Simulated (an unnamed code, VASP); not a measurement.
**ZrB in VASP and in the unnamed code**

```
CELL_PARAMETERS angstrom
3.65044 0.00000 0.00000
-1.82522 3.16138 0.00000
0.00000 0.00000 10.27895
ATOMIC_POSITIONS crystal
Zr 0.00000 0.00000 0.00000
Zr 0.33333 0.66667 0.25000
Zr 0.00000 0.00000 0.50000
Zr 0.66667 0.33333 0.75000
B 0.66667 0.33333 0.14112
B 0.66667 0.33333 0.35888
B 0.33333 0.66667 0.64112
B 0.33333 0.66667 0.85888
```

Alike in both runs: functional r2SCAN; k mesh 12 × 12 × 3; occupations gaussian, width 0.1 eV; no spin polarisation.

The unnamed code relaxed the structure, and its values are those at the end. VASP's run is a single point on that final structure, the one shown.

|  | VASP | unnamed code |
| --- | --- | --- |
| version | VASP 6.6.1 | unnamed code |
| potentials or method | VASP PAW PBE potentials, release 64 (Zr_sv, B) | scalar-relativistic, plane waves, PAW |
| plane-wave cutoff (eV) | 520 | 500 |
| valence electrons in the cell | 60 | 60 |

```csv
,VASP,unnamed code,unnamed code less VASP
gap on the k mesh at the Fermi level (eV),none,none,-
pressure (GPa),0.1,0.0,-0.05
```

VASP's potentials were made for PBE, not for r2SCAN. A gap of «none» marks a metal or a gap that the smearing closes.

Run times:

- unnamed code: 175 s of wall time on 1 thread of an Intel Xeon Platinum 8488C (Sapphire Rapids), started by `dft run input.yaml --threads 1 --pin off --max-ram 2560MiB --backend cpu --events-out ev --progress --plain --runs-dir out`.

Each time is that of a single run on a shared host, so it is rough. The unnamed code's time covers its whole relaxation, of 8 steps. The unnamed code was a development build. These times show the scale of the cost.
